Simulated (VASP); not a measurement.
WS2: single point with PBE

WS2, a slab with vacuum:

```
W S
1.0
     3.16971    0.00000    0.00000
    -1.58486    2.74505    0.00000
     0.00000    0.00000   43.90014
W S
2 4
Direct
  0.33333 0.66667 0.24761
  0.66667 0.33333 0.39021
  0.66667 0.33333 0.28321
  0.66667 0.33333 0.21202
  0.33333 0.66667 0.42579
  0.33333 0.66667 0.35460
```

```
Program             : VASP 6.6.1
Task                : single point
Functional          : PBE
Potentials or basis : VASP PAW PBE potentials, release 64 (W_sv, S)
Cutoff              : 400 eV
k mesh              : 6 × 6 × 1
Occupations         : gaussian, width 0.01 eV
Spin                : non-collinear spin, zero start, spin-orbit coupling
Starting moments    : [[0.0, 0.0, 0.0], [0.0, 0.0, 0.0], [0.0, 0.0, 0.0], [0.0, 0.0, 0.0], [0.0, 0.0, 0.0], [0.0, 0.0, 0.0]] μB
```

```
Largest force                                         : 0.333 eV/Å
Net moment                                            : 0.00 μB per cell
Valence electrons inside the program's atomic spheres : W 12.05; S 3.73
```

Forces in eV/Å, atoms in the order of the input:
```
W    0.000  0.000 -0.022
W    0.000  0.000  0.022
S    0.000  0.000  0.233
S    0.000  0.000 -0.333
S    0.000  0.000  0.333
S    0.000  0.000 -0.233
```

Moments on the atoms (μB; x, y, z):
```
W   0.00 0.00 0.00
W   0.00 0.00 0.00
S   0.00 0.00 0.00
S   0.00 0.00 0.00
S   0.00 0.00 0.00
S   0.00 0.00 0.00
```

Run time: 28 min on 1 thread of Intel Xeon 8259CL, on a shared host, peak memory 1 GiB.

Caveat: the k points lie up to 0.38 Å⁻¹ apart.
